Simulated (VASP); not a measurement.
Wanted: the native input for a VASP 6.6.1 run.

- Task: single point
- Functional: PBEsol
- Potentials or basis: VASP PAW PBE potentials, release 64 (Hf_pv, Ge_d)
- Cutoff: 500 eV
- k mesh: 13 × 13 × 13
- Occupations: fermi-dirac, width 0.05 eV
- Spin: no spin polarisation
- Dipole correction: no
- Further INCAR settings: ALGO = Normal; EDIFF = 1e-06; NBANDS = 19

The structure of HfGe (CsCl type) lies in POSCAR:

```
HfGe
1.0
    3.1333356629      0.0000000000      0.0000000000
    0.0000000000      3.1333356629      0.0000000000
    0.0000000000      0.0000000000      3.1333356629
Hf Ge
1 1
Direct
    0.0000000000      0.0000000000      0.0000000000
    0.5000000000      0.5000000000      0.5000000000
```

One way to write it, as run:

INCAR

```
  PREC = Accurate
  ENCUT = 500
  EDIFF = 1E-6
  ISMEAR = -1
  SIGMA = 0.05
  LREAL = False
  LASPH = True
  NELM = 120
  ALGO = Normal
  ISIF = 2
  LWAVE = False
  LCHARG = False
  GGA = PS
  NBANDS = 19
  GGA_COMPAT = False
```

KPOINTS

```
Automatic mesh
0
Gamma
  13 13 13
```

Potentials or basis: VASP PAW PBE potentials, release 64 (Hf_pv, Ge_d).

Command:

```bash
$ cat potpaw_PBE.64/Hf_pv/POTCAR potpaw_PBE.64/Ge_d/POTCAR > POTCAR
$ mpirun -np 1 vasp_std > vasp.out
```

Results of the run:

```yaml
Pressure: 28.4 GPa
Band_gap_on_the_k_mesh: zero (bands 12 and 13 overlap by 3.10 eV)
```

Caveat: the cell stands under pressure; the PAW data sets were made with another functional, which shifts forces and pressure a little; spin-orbit coupling is left out, which moves the levels of the heavy elements.

It took 21 s on 1 thread of Intel Xeon 8259CL (shared host), peak memory 0.17 GiB.
